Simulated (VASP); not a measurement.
# CdF2 (Fm-3m) in VASP: settings compared

Aim: see how the results for CdF2 move with the level of theory and the settings. Levels: PBEsol, PBE. Tasks: single point, vibrations by perturbation theory, elastic constants.

Program: VASP 6.6.1. These are calculated values, not measurements. Logs are shortened: lines on timing, memory, paths and dates and some standing lists are left out, and cuts for length are marked.

## Step 1: The cell of the first run

The structure is cubic, space group Fm-3m (No. 225). The conventional cell has a = 5.481 Å, b = 5.481 Å, c = 5.481 Å, α = 90.00°, β = 90.00°, γ = 90.00°. Within 3.1 Å of Cd (site symmetry m-3m) lie 8 F at 2.37 Å. F (site symmetry -43m) has 4 Cd at 2.37 Å and 6 F at 2.74 Å within 3.1 Å.

## Step 2: Single point, PBEsol

The input, POSCAR:

```
CdF2
1.0
    0.0000000000      2.7407041214      2.7407041214
    2.7407041214      0.0000000000      2.7407041214
    2.7407041214      2.7407041214      0.0000000000
Cd F
1 2
Direct
    0.0000000000      0.0000000000      0.0000000000
    0.2500000000      0.2500000000      0.2500000000
    0.7500000000      0.7500000000      0.7500000000
```

The input, INCAR.step1:

```
SYSTEM = CdF2
ALGO = Normal
EDIFF = 1E-6
ENCUT = 520
GGA = PS
ISIF = 2
ISMEAR = 0
LASPH = .TRUE.
LCHARG = .TRUE.
LREAL = .FALSE.
LWAVE = .FALSE.
NBANDS = 20
NELM = 100
PREC = Accurate
SIGMA = 0.02
```

The input, KPOINTS.step1:

```
k-points
0
G
  8 8 8
  0 0 0
```

The input, INCAR.step2:

```
SYSTEM = CdF2
ALGO = Normal
EDIFF = 1E-6
ENCUT = 520
GGA = PS
ICHARG = 11
ISIF = 2
ISMEAR = -5
LASPH = .TRUE.
LCHARG = .FALSE.
LORBIT = 11
LREAL = .FALSE.
LWAVE = .FALSE.
NEDOS = 1001
NELM = 100
PREC = Accurate
SIGMA = 0.02
```

The input, KPOINTS.step2:

```
k-points
0
G
  12 12 12
  0 0 0
```

Potentials or basis: VASP PAW PBE potentials, release 64 (Cd, F).

On the command line:

```bash
cat potpaw_PBE.64/Cd/POTCAR potpaw_PBE.64/F/POTCAR > POTCAR
cp INCAR.step1 INCAR
cp KPOINTS.step1 KPOINTS
mpirun -np 1 vasp_std > vasp.out
cp INCAR.step2 INCAR
cp KPOINTS.step2 KPOINTS
mpirun -np 1 vasp_std > vasp.out
```

OUTCAR:

```text
SYSTEM = CdF2
   EDIFF = 1E-6
   ENCUT = 520
   GGA = PS
   ICHARG = 11
   ISIF = 2
   ISMEAR = -5
   LASPH = .TRUE.
   LORBIT = 11
   LREAL = .FALSE.
   NELM = 100
   PREC = Accurate

 ion  position               nearest neighbor table
   1  0.000  0.000  0.000-   3 2.37   3 2.37   3 2.37   2 2.37   2 2.37   2 2.37   3 2.37   2 2.37

   2  0.250  0.250  0.250-   1 2.37   1 2.37   1 2.37   1 2.37
   3  0.750  0.750  0.750-   1 2.37   1 2.37   1 2.37   1 2.37

  LATTYP: Found a face centered cubic cell.
 ALAT       =     5.4814082428

  Lattice vectors:

 A1 = (   0.0000000000,   2.7407041214,   2.7407041214)
 A2 = (   2.7407041214,   0.0000000000,   2.7407041214)
 A3 = (   2.7407041214,   2.7407041214,   0.0000000000)

Analysis of symmetry for initial positions (statically):
=====================================================================
 Subroutine PRICEL returns:
 Original cell was already a primitive cell.

 Routine SETGRP: Setting up the symmetry group for a
 face centered cubic supercell.

 Subroutine GETGRP returns: Found 48 space group operations
 (whereof 48 operations were pure point group operations)
 out of a pool of 48 trial point group operations.

The static configuration has the point symmetry O_h .

Analysis of symmetry for dynamics (positions and initial velocities):
=====================================================================
 Subroutine PRICEL returns:
 Original cell was already a primitive cell.

 Routine SETGRP: Setting up the symmetry group for a
 face centered cubic supercell.

 Subroutine GETGRP returns: Found 48 space group operations
 (whereof 48 operations were pure point group operations)
 out of a pool of 48 trial point group operations.

The dynamic configuration has the point symmetry O_h .

 Subroutine INISYM returns: Found 48 space group operations
 (whereof 48 operations are pure point group operations),
 and found     1 'primitive' translations

----------------------------------------------------------------------------------------

                                     Primitive cell

  volume of cell :      41.1734

  direct lattice vectors                    reciprocal lattice vectors
     0.000000000  2.740704121  2.740704121    -0.182434870  0.182434870  0.182434870
     2.740704121  0.000000000  2.740704121     0.182434870 -0.182434870  0.182434870
     2.740704121  2.740704121  0.000000000     0.182434870  0.182434870 -0.182434870

  length of vectors
     3.875940939  3.875940939  3.875940939     0.315986464  0.315986464  0.315986464

  position of ions in fractional coordinates (direct lattice)
     0.000000000  0.000000000  0.000000000
     0.250000000  0.250000000  0.250000000
     0.750000000  0.750000000  0.750000000

  ion indices of the primitive-cell ions
   primitive index   ion index
                 1           1
                 2           2
                 3           3

----------------------------------------------------------------------------------------

 KPOINTS: k-points

Automatic generation of k-mesh.
 Grid dimensions read from file:
 generate k-points for:   12   12   12

 Generating k-lattice:

  Cartesian coordinates                     Fractional coordinates (reciprocal lattice)
    -0.015202906  0.015202906  0.015202906     0.083333333  0.000000000  0.000000000
     0.015202906 -0.015202906  0.015202906     0.000000000  0.083333333  0.000000000
     0.015202906  0.015202906 -0.015202906     0.000000000  0.000000000  0.083333333

  Length of vectors
     0.026332205  0.026332205  0.026332205

  Shift w.r.t. Gamma in fractional coordinates (k-lattice)
     0.000000000  0.000000000  0.000000000

 TETIRR: Found    247 inequivalent tetrahedra from    10368

 Subroutine IBZKPT returns following result:
 ===========================================

 Found     72 irreducible k-points:

 Following reciprocal coordinates:
            Coordinates               Weight
  0.000000  0.000000  0.000000      1.000000
  0.083333  0.000000  0.000000      8.000000
  0.166667  0.000000  0.000000      8.000000
  0.250000  0.000000  0.000000      8.000000
  0.333333  0.000000  0.000000      8.000000
  0.416667  0.000000  0.000000      8.000000
[... 16 lines left out ...]
  0.500000  0.166667  0.000000     24.000000
 -0.416667  0.166667  0.000000     24.000000
 [... further k-points ...]
   k-points           NKPTS =     72   k-points in BZ     NKDIM =     72   number of bands    NBANDS=     17
   number of dos      NEDOS =   1001   number of ions     NIONS =      3
   total plane-waves  NPLWV =  27000
   dimension x,y,z NGX =    30 NGY =   30 NGZ =   30
   dimension x,y,z NGXF=    60 NGYF=   60 NGZF=   60
   ions per type =               1   2
   NGX,Y,Z   is equivalent  to a cutoff of  12.87, 12.87, 12.87 a.u.
   NGXF,Y,Z  is equivalent  to a cutoff of  25.74, 25.74, 25.74 a.u.
 SYSTEM =  CdF2
   PREC   = accura    normal or accurate (medium, high low for compatibility)
   ISTART =      0    job   : 0-new  1-cont  2-samecut
   ICHARG =     11    charge: 1-file 2-atom 10-const
   ISPIN  =      1    spin polarized calculation?
   LNONCOLLINEAR =      F non collinear calculations
   LSORBIT =      F    spin-orbit coupling
   LASPH  =      T    aspherical Exc in radial PAW
   ENCUT  =  520.0 eV  38.22 Ry    6.18 a.u.   7.21  7.21  7.21*2*pi/ulx,y,z
   NELM   =    100;   NELMIN=  2; NELMDL=  0     # of ELM steps
   EDIFF  = 0.1E-05   stopping-criterion for ELM
   LREAL  =      F    real-space projection
   EDIFFG = 0.1E-04   stopping-criterion for IOM
   NSW    =      0    number of steps for IOM
   IBRION =     -1    ionic relax: 0-MD 1-quasi-New 2-CG
   NFREE  =      0    steps in history (QN), initial steepest desc. (CG)
   ISIF   =      2    stress and relaxation
   ISYM   =      2    0-nonsym 1-usesym 2-fastsym
   POTIM  = 0.5000    time-step for ionic-motion
   TEBEG  =    0.0;   TEEND  =   0.0 temperature during run
   PSTRESS=    0.0 pullay stress
   NELECT =      26.0000    total number of electrons
   NUPDOWN=      -1.0000    fix difference up-down
   EMIN   =  10.00;   EMAX   =-10.00  energy-range for DOS
   EFERMI =   0.00;   METHOD = LEGACY
   ISMEAR =    -5;   SIGMA  =   0.02  broadening in eV -4-tet -1-fermi 0-gaus
   EFERMI_NEDOS =   21; number of points for ismear=-14 and -15
   IALGO  =     38    algorithm
   IMIX   =      4    mixing-type and parameters
     AMIX     =   0.40;   BMIX     =  1.00
     AMIX_MAG =   1.60;   BMIX_MAG =  1.00
  volume/ion in A,a.u.               =      13.72        92.62
  Fermi-wavevector in a.u.,A,eV,Ry     =   1.404517  2.654153 26.839794  1.972669
  Thomas-Fermi vector in A             =   2.527071
   LORBIT       =     11    0 simple, 1 ext, 2 COOP (PROOUT), +10 PAW based schemes
   GGA     = PS    functional components
   LHFCALC =     F    Hartree Fock is set to
   AEXX    =    0.0000 exact exchange contribution
   IVDW    =     0    specifies the selected vdW correction
   LEPSILON=     F    determine dielectric tensor
   LRPA    =     F    only Hartree local field effects (RPA)
 non-spin polarized calculation
 Fermi weights with tetrahedron method with Bloechl corrections
  energy-cutoff  :      520.00
  volume of cell :       41.17
 maximum number of plane-waves:      1125
 NGX is ok and might be reduce to    30

 number of electron      25.9999995 magnetization

 Free energy of the ion-electron system (eV)
  ---------------------------------------------------
  ext. energy  EPLUGINS =         0.00000000
  ---------------------------------------------------
  free energy    TOTEN  =       -11.56992241 eV

  energy without entropy =      -11.56992241  energy(sigma->0) =      -11.56992241

 E-fermi :  -1.8016     XC(G=0): -10.4222

 val. band max:       -1.8170485525   @ k =  -0.2500   0.5000   0.2500
 cond. band min:       0.9140698908   @ k =   0.0000   0.0000   0.0000
 fundamental gap:      2.7311184433
 Fermi energy:        -1.8015966122

 k-point     1 :       0.0000    0.0000    0.0000
  band No.  band energies     occupation
      1     -22.2553      2.00000
      2     -21.2604      2.00000
      3      -7.3024      2.00000
      4      -7.3024      2.00000
      5      -7.3024      2.00000
      6      -6.2573      2.00000
[... 9 lines left out ...]
     16      10.4417      0.00000
     17      10.4417      0.00000

 k-point     2 :       0.0833    0.0000    0.0000
  band No.  band energies     occupation
      1     -22.2363      2.00000
      2     -21.2781      2.00000
      3      -7.2783      2.00000
      4      -7.2783      2.00000
      5      -7.2359      2.00000
      6      -6.2643      2.00000
[... 9 lines left out ...]
     16      10.5369      0.00000
     17      10.5369      0.00000

 k-point     3 :       0.1667    0.0000    0.0000
  band No.  band energies     occupation
      1     -22.1784      2.00000
      2     -21.3293      2.00000
      3      -7.2135      2.00000
      4      -7.2135      2.00000
      5      -7.0463      2.00000
      6      -6.2784      2.00000
[... 9 lines left out ...]
     16      10.8044      0.00000
     17      10.8044      0.00000

 k-point     4 :       0.2500    0.0000    0.0000
  band No.  band energies     occupation
      1     -22.0900      2.00000
      2     -21.4072      2.00000
      3      -7.1300      2.00000
      4      -7.1300      2.00000
      5      -6.7631      2.00000
      6      -6.2818      2.00000
[... 9 lines left out ...]
     16      11.1898      0.00000
     17      11.1898      0.00000
[... 343 lines left out ...]
      1     -21.9111      2.00000
      2     -21.5581      2.00000
      3      -6.9412      2.00000
      4      -6.9282      2.00000
      5      -6.4256      2.00000
      6      -6.2892      2.00000
[... 9 lines left out ...]
     16      11.1814      0.00000
     17      11.7003      0.00000

 k-point    23 :       0.5000    0.1667    0.0000
  band No.  band energies     occupation
      1     -21.8075      2.00000
      2     -21.6545      2.00000
      3      -6.9273      2.00000
      4      -6.8908      2.00000
      5      -6.3283      2.00000
      6      -6.2041      2.00000
[... 9 lines left out ...]
     16      11.0548      0.00000
     17      11.9599      0.00000

 k-point    24 :      -0.4167    0.1667    0.0000
  band No.  band energies     occupation
      1     -21.7682      2.00000
      2     -21.6931      2.00000
      3      -6.9369      2.00000
      4      -6.8804      2.00000
      5      -6.2627      2.00000
      6      -6.2434      2.00000
[... 9 lines left out ...]
     16      10.8844      0.00000
     17      12.0930      0.00000

 [... further k-points ...]

------------------------ aborting loop because EDIFF is reached ----------------------------------------

  FORCE on cell =-STRESS in cart. coord.  units (eV):
  Direction    XX          YY          ZZ          XY          YZ          ZX
  --------------------------------------------------------------------------------------
  -------------------------------------------------------------------------------------
  Total       -1.1822202     -1.1822202     -1.1822202      0.0000000      0.0000000      0.0000000
  in kB      -46.0036709    -46.0036709    -46.0036709      0.0000000      0.0000000      0.0000000
  external PRESSURE =     -46.0036709 kB  Pullay stress =       0.0000000 kB

 VOLUME and BASIS-vectors are now :
 -----------------------------------------------------------------------------
  energy-cutoff  :      520.00
  volume of cell :       41.17
      direct lattice vectors                 reciprocal lattice vectors
     0.000000000  2.740704121  2.740704121    -0.182434870  0.182434870  0.182434870
     2.740704121  0.000000000  2.740704121     0.182434870 -0.182434870  0.182434870
     2.740704121  2.740704121  0.000000000     0.182434870  0.182434870 -0.182434870

 POSITION                                       TOTAL-FORCE (eV/Angst)
 -----------------------------------------------------------------------------------
      0.00000      0.00000      0.00000        -0.000000     -0.000000     -0.000000
      1.37035      1.37035      1.37035         0.000000      0.000000      0.000000
      4.11106      4.11106      4.11106        -0.000000     -0.000000     -0.000000
 -----------------------------------------------------------------------------------
    total drift:                                0.000000      0.000000     -0.000000

  FREE ENERGIE OF THE ION-ELECTRON SYSTEM (eV)
  ---------------------------------------------------
  free  energy   TOTEN  =       -11.5699224093 eV

  energy  without entropy=      -11.5699224093  energy(sigma->0) =      -11.56992241

 total charge

# of ion       s       p       d       tot
------------------------------------------
    1        0.228   0.181   9.672  10.082
    2        1.736   4.311   0.000   6.047
    3        1.736   4.311   0.000   6.047
--------------------------------------------------
tot          3.701   8.803   9.672  22.176
```

It took 23 s on 1 thread of Intel Xeon 6975P-C (Granite Rapids), shared host; peak memory 0.19 GiB.

What came out:

```
Valence electrons inside the program's atomic spheres : Cd 10.08; F 6.05
```

Levels at points of the mesh, in eV from the valence-band top:
```tsv
k point	band 9	band 10	band 11	band 12	band 13	band 14	band 15	band 16	band 17
(0.00, 0.00, 0.00)	-0.87	-0.87	-0.55	-0.55	-0.55	2.73	12.26	12.26	12.26
(0.50, 0.00, 0.00)	-2.10	-1.69	-1.69	-0.42	-0.42	6.68	8.81	13.87	13.87
(0.50, 0.50, 0.00)	-2.75	-2.75	-0.42	-0.08	-0.08	7.47	9.19	11.59	13.66
```

Caveat: the PAW data sets were made with another functional, which shifts forces and pressure a little.

(Part 1 of 2 ends here.)
